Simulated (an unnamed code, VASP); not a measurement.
## C: VASP beside the unnamed code

```
C
1.0
     0.00000    1.79416    1.75146
     1.79416    0.00000    1.75146
     1.79416    1.79416    0.00000
C
2
Direct
  0.50000 0.50000 0.50000
  0.75000 0.75000 0.75000
```

Alike in both runs: task single point; functional LDA; k mesh 12 × 12 × 12; occupations gaussian, width 0.05 eV; no spin polarisation.

```csv
,VASP,unnamed code
version,VASP 6.6.1,unnamed code
potentials or method,"VASP PAW LDA potentials, release 64 (C_h), cutoff 910 eV","scalar-relativistic, plane waves, PAW"
valence electrons in the cell,8,8
```

|  | VASP | unnamed code | unnamed code less VASP |
| --- | --- | --- | --- |
| gap on the k mesh at the Fermi level (eV) | 3.53 | 3.54 | +0.005 |
| least direct gap on the mesh (eV) | 5.13 | 5.13 | -0.002 |

LDA's correlation is that of Perdew and Zunger in VASP and of Perdew and Wang (1992) in the unnamed code.

Noted on VASP's run: the cutoff is short for stress, so the pressure is rough.

Time and hardware:

|  | VASP | unnamed code |
| --- | --- | --- |
| wall time | not given | 1.1 s |
| run on | 1 core | 1 thread |
| processor | AMD EPYC 9R45 (Zen 5) | Arm Neoverse V2 |
| launch command | `mpirun -np 1 vasp_std > vasp.out` | `dft run input.yaml --threads 1 --pin off --max-ram 2048MiB --backend cpu --events-out ev --progress --plain --runs-dir out` |

Each time is that of a single run on a host shared with other jobs, which can slow it. A run may also have computed things that aren't shown. The unnamed code was a development build. These times show the scale of the cost.
